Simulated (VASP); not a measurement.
Al3Co2Ru, 6 atoms in the cell. The structure is tetragonal, space group P4/mmm (No. 123). Conventional cell: a = 2.914 Å, b = 2.914 Å, c = 8.706 Å, α = 90.00°, β = 90.00°, γ = 90.00°. Al (site symmetry 4/mmm) has 8 Co at 2.49 Å and 6 Al at 2.84 to 2.91 Å within 3.3 Å. Within 3.3 Å of Al (site symmetry 4mm) lie 4 Co at 2.51 Å and 4 Ru at 2.56 Å and 6 Al at 2.84 to 3.03 Å. Co (site symmetry 4mm) has 8 Al at 2.49 to 2.51 Å and 5 Co at 2.79 to 2.91 Å and 1 Ru at 2.96 Å within 3.3 Å. Ru (site symmetry 4/mmm) has 8 Al at 2.56 Å and 4 Ru at 2.91 Å and 2 Co at 2.96 Å within 3.4 Å. 

| Quantity | Value |
| --- | --- |
| Program | VASP 6.6.1 |
| Task | single point |
| Functional | PBE |
| Potentials or basis | VASP PAW PBE potentials, release 64 (Al, Co, Ru_pv) |
| Cutoff | 600 eV |
| k mesh | 12 × 12 × 6 |
| Occupations | gaussian, width 0.1 eV |
| Spin | no spin polarisation |
| Dipole correction | no |
| Further INCAR settings | ALGO = Normal; EDIFF = 1e-06; NBANDS = 30 |

Potentials or basis: VASP PAW PBE potentials, release 64 (Al, Co, Ru_pv).

Run with:

```bash
$ cat potpaw_PBE.64/Al/POTCAR potpaw_PBE.64/Co/POTCAR potpaw_PBE.64/Ru_pv/POTCAR > POTCAR
$ mpirun -np 1 vasp_std > vasp.out
```

Hardware: 1 thread of Oxide Virtual Turin-like Processor, with other jobs on the host.

Task: Estimate the wall time of this run.

Result: It took 6.8 min on 1 thread of Oxide Virtual Turin-like Processor, on a shared host, peak memory 0.38 GiB. Counts: scf iterations 17, k points 112.
